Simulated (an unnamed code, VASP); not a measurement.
**Two plane-wave programs on Ba2Br**

```xyz
3
Lattice="4.7136 0.0000 0.0000 0.0000 4.7136 0.0000 0.0000 0.0000 6.5378" Properties=species:S:1:pos:R:3 pbc="T T T"
Ba    0.0000    0.0000    0.0000
Ba    2.3568    2.3568    3.2689
Br    2.3568    2.3568    0.0000
```

Alike in both runs: functional PBE; k mesh 10 × 10 × 8; occupations gaussian, width 0.1 eV; no spin polarisation.

The unnamed code relaxed the structure, and its values are those at the end. VASP's run is a single point on that final structure, the one shown.

|  | VASP | unnamed code |
| --- | --- | --- |
| version | VASP 6.6.1 | unnamed code |
| potentials or method | VASP PAW PBE potentials, release 64 (Ba_sv, Br) | scalar-relativistic, plane waves, PAW |
| plane-wave cutoff (eV) | 520 | 420 |
| valence electrons in the cell | 27 | 27 |

```tsv
	VASP	unnamed code	unnamed code less VASP
gap on the k mesh at the Fermi level (eV)	none	none	-
pressure (GPa)	0.2	0.0	-0.23
```

A gap of «none» marks a metal or a gap that the smearing closes. The functional is the same, so the differences come from potentials, cutoffs and numerics.

Spin-orbit coupling is off throughout.

Cost of the runs:

- unnamed code: 89 s of wall time on 1 thread of an Intel Xeon Platinum 8259CL (Skylake/Cascade Lake), started by `dft run input.yaml --threads 1 --pin off --max-ram 2560MiB --backend cpu --events-out ev --progress --plain --runs-dir out`.

Each run was timed once on a shared host, so it is rough. The unnamed code's time covers its whole relaxation, of 4 steps. The unnamed code was a development build.
